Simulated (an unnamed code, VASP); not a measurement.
**K2S: VASP beside the unnamed code**

```xyz
3
Lattice="0.0000 3.6821 3.6821 3.6821 0.0000 3.6821 3.6821 3.6821 0.0000" Properties=species:S:1:pos:R:3 pbc="T T T"
K     1.8410    1.8410    1.8410
K     5.5231    5.5231    5.5231
S     0.0000    0.0000    0.0000
```

Change from the starting cell: volume scaled by 0.98.

Alike in both runs: task single point; functional PBE; k mesh 6 × 6 × 6; occupations fermi-dirac, width 0.05 eV; no spin polarisation.

|  | VASP | unnamed code |
| --- | --- | --- |
| version | VASP 6.6.1 | unnamed code |
| potentials or method | VASP PAW PBE potentials, release 64 (K_sv, S), cutoff 500 eV | all-electron LAPW, scalar-relativistic |

|  | VASP | unnamed code | unnamed code less VASP |
| --- | --- | --- | --- |
| gap on the k mesh at the Fermi level (eV) | 2.42 | 2.42 | +0.001 |
| least direct gap on the mesh (eV) | 2.63 | 2.63 | +0.002 |
| pressure (GPa) | 0.8 | 0.8 | -0.03 |

The unnamed code ran all-electron here, and VASP with PAW potentials.

Run times:

- unnamed code: 1.7 s of wall time on 2 threads of an Arm Neoverse V2, started by `dft run input.yaml --threads 2 --pin off --max-ram 6144MiB --backend cpu --events-out ev --progress --plain --runs-dir out`.

Each time is that of a single run on a shared host, so it is rough. A run may also have computed things that aren't shown. The unnamed code was a development build. These times show the scale of the cost.
